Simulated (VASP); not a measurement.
Write the native input for VASP 6.6.1 that does the following.

```yaml
Task: single point
Functional: PBE
Potentials_or_basis: VASP PAW PBE potentials, release 64 (Si, C)
Cutoff: 600 eV
k_mesh: 16 × 16 × 16
Occupations: gaussian, width 0.02 eV
Spin: no spin polarisation
Dipole_correction: no
Further_INCAR_settings: ALGO = Normal; EDIFF = 1e-06; NBANDS = 11
```

The structure of SiC lies in POSCAR:

```
SiC
1.0
    0.0000000000      1.9678252189      1.9678252189
    1.9678252189      0.0000000000      1.9678252189
    1.9678252189      1.9678252189      0.0000000000
Si C
1 1
Direct
    0.0000000000      0.0000000000      0.0000000000
    0.2500000000      0.2500000000      0.2500000000
```

One way to write it, as run:

INCAR

```
SYSTEM = SiC
  ALGO = Normal
  EDIFF = 1E-6
  ENCUT = 600
  GGA = PE
  GGA_COMPAT = .FALSE.
  ISIF = 2
  ISMEAR = 0
  LASPH = .TRUE.
  LCHARG = .FALSE.
  LREAL = .FALSE.
  LWAVE = .FALSE.
  NBANDS = 11
  NELM = 120
  PREC = Accurate
  SIGMA = 0.02
```

KPOINTS

```
k-points
0
G
  16 16 16
  0 0 0
```

Potentials or basis: VASP PAW PBE potentials, release 64 (Si, C).

Command:

```console
$ cat potpaw_PBE.64/Si/POTCAR potpaw_PBE.64/C/POTCAR > POTCAR
$ mpirun -np 1 vasp_std > vasp.out
```

Results of the run:

```yaml
Pressure: 124.8 GPa
Band_gap_on_the_k_mesh: 1.01 eV (least direct gap 4.76 eV)
```

Caveat: the cell stands under pressure.

Wall time 9.5 s on 1 thread of Intel Xeon 8481C, on a shared host, peak memory 0.15 GiB.
